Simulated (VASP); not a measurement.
Set up this calculation in VASP 6.6.1, as the native input.

- Task: single point
- Functional: PBE
- Potentials or basis: VASP PAW PBE potentials, release 64 (Sn_d, O)
- Cutoff: 520 eV
- k mesh: 6 × 6 × 10
- Occupations: gaussian, width 0.05 eV
- Spin: no spin polarisation
- Dipole correction: no
- Further INCAR settings: ALGO = Normal; EDIFF = 1e-07; NBANDS = 35

The structure of SnO2 lies in POSCAR:

```
SnO2
1.0
    4.6954926192      0.0000000000      0.0000000000
    0.0000000000      4.6955059086      0.0000000000
    0.0000000000      0.0000000000      3.1491701174
Sn O
2 4
Direct
    0.5000000000      0.5000000000      0.5000000000
    0.0000000000      0.0000000000      0.0000000000
    0.2902140557      0.3194493979      0.0000000000
    0.7902140557      0.1805506021      0.5000000000
    0.2097859443      0.8194493979      0.5000000000
    0.7097859443      0.6805506021      0.0000000000
```

The input as run:

INCAR

```
SYSTEM = SnO2
PREC     = Accurate       ! precision mode
ENCUT    = 520            ! plane-wave cutoff, eV
EDIFF    = 1E-7           ! SCF threshold, eV
ISMEAR   = 0              ! smearing method
SIGMA    = 0.05           ! smearing width, eV
LREAL    = .False.        ! projectors in reciprocal space
LASPH    = .True.         ! aspherical terms in the spheres
NELM     = 100            ! most SCF steps
ALGO     = Normal         ! electronic algorithm
ISIF     = 2              ! what is computed and relaxed
LWAVE    = .False.        ! write WAVECAR
LCHARG   = .False.        ! write CHGCAR
GGA      = PE             ! functional
NBANDS   = 35             ! bands
```

KPOINTS

```
Automatic mesh
0
Gamma
  6 6 10
  0 0 0
```

Potentials or basis: VASP PAW PBE potentials, release 64 (Sn_d, O).

Command:

```bash
$ cat potpaw_PBE.64/Sn_d/POTCAR potpaw_PBE.64/O/POTCAR > POTCAR
$ mpirun -np 1 vasp_std > vasp.out
```

It gave:

| Property | Result |
| --- | --- |
| Pressure | 18.3 GPa |
| Largest force | 0.015 eV/Å |
| Band gap on the k mesh | 1.64 eV |

Caveat: the stress differs along the axes, from 16 to 21 GPa; spin-orbit coupling is left out, which moves the levels of the heavy elements.

Run time: 2.8 min on 1 thread of Oxide Virtual Turin-like Processor (shared host), peak memory 0.26 GiB.
